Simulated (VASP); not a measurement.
Set up this calculation in VASP 6.6.1, as the native input.

- Task: single point
- Functional: PBE
- Potentials or basis: VASP PAW PBE potentials, release 64 (Si, Mo_sv)
- Cutoff: 500 eV
- k mesh: 6 × 6 × 4
- Occupations: gaussian, width 0.1 eV
- Spin: no spin polarisation
- Dipole correction: no
- Further INCAR settings: ALGO = Normal; EDIFF = 1e-06; NBANDS = 33

The structure of Si5Mo2 lies in POSCAR:

```
Si5Mo2
1.0
    5.0207396613      0.0000000000      0.0000000000
   -2.5103698306      4.3480880925      0.0000000000
    0.0000000000      0.0000000000      4.4938602860
Si Mo
5 2
Direct
    0.0000000000      0.0000000000      0.2545415191
    0.0000000000      0.0000000000      0.7454584809
    0.5000000000      0.0000000000      0.0000000000
    0.0000000000      0.5000000000      0.0000000000
    0.5000000000      0.5000000000      0.0000000000
    0.3333333333      0.6666666667      0.5000000000
    0.6666666667      0.3333333333      0.5000000000
```

The cell was generated, and may not be a known phase.

One way to write it, as run:

INCAR

```
SYSTEM = Si5Mo2
PREC = Accurate
ENCUT = 500
EDIFF = 1E-6
ISMEAR = 0
SIGMA = 0.1
LREAL = .False.
LASPH = .True.
NELM = 120
ALGO = Normal
ISIF = 2
LWAVE = .False.
LCHARG = .False.
GGA = PE
NBANDS = 33
GGA_COMPAT = .False.
```

KPOINTS

```
regular mesh
0
Gamma
  6 6 4
  0 0 0
```

Potentials or basis: VASP PAW PBE potentials, release 64 (Si, Mo_sv).

Command:

```sh
$ cat potpaw_PBE.64/Si/POTCAR potpaw_PBE.64/Mo_sv/POTCAR > POTCAR
$ mpirun -np 1 vasp_std > vasp.out
```

Results of the run:

- Pressure: 0.0 GPa
- Largest force: 0.029 eV/Å
- Band gap on the k mesh: zero (bands 24 and 25 overlap by 1.61 eV)

Wall time 64 s on 1 thread of Intel Xeon 8481C, with other jobs on the host, peak memory 0.25 GiB.
